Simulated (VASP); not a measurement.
NbIn2Se3, 6 atoms in the cell. The typed cell holds 6 atoms: a = 3.956 Å, b = 3.956 Å, c = 10.936 Å, α = 90.00°, β = 90.00°, γ = 90.07°. The cell was generated, and may not be a known phase.

```yaml
Program: VASP 6.6.1
Task: single point
Functional: PBE
Potentials_or_basis: VASP PAW PBE potentials, release 64 (Nb_sv, In_d, Se)
Cutoff: 500 eV
k_mesh: 3 × 3 × 2
Occupations: gaussian, width 0.15 eV
Spin: no spin polarisation
Dipole_correction: no
Further_INCAR_settings: ALGO = Normal; EDIFF = 1e-06; NBANDS = 38
```

Potentials or basis: VASP PAW PBE potentials, release 64 (Nb_sv, In_d, Se).

Command:

```console
$ cat potpaw_PBE.64/Nb_sv/POTCAR potpaw_PBE.64/In_d/POTCAR potpaw_PBE.64/Se/POTCAR > POTCAR
$ mpirun -np 1 vasp_std > vasp.out
```

Hardware: 1 thread of Intel Xeon 8481C, with other jobs on the host.

**Question.** How long does it take, and how much memory?

**Answer.** Run time: 60 s on 1 thread of Intel Xeon 8481C (shared host), peak memory 0.27 GiB. Counts: scf iterations 15, k points 8.
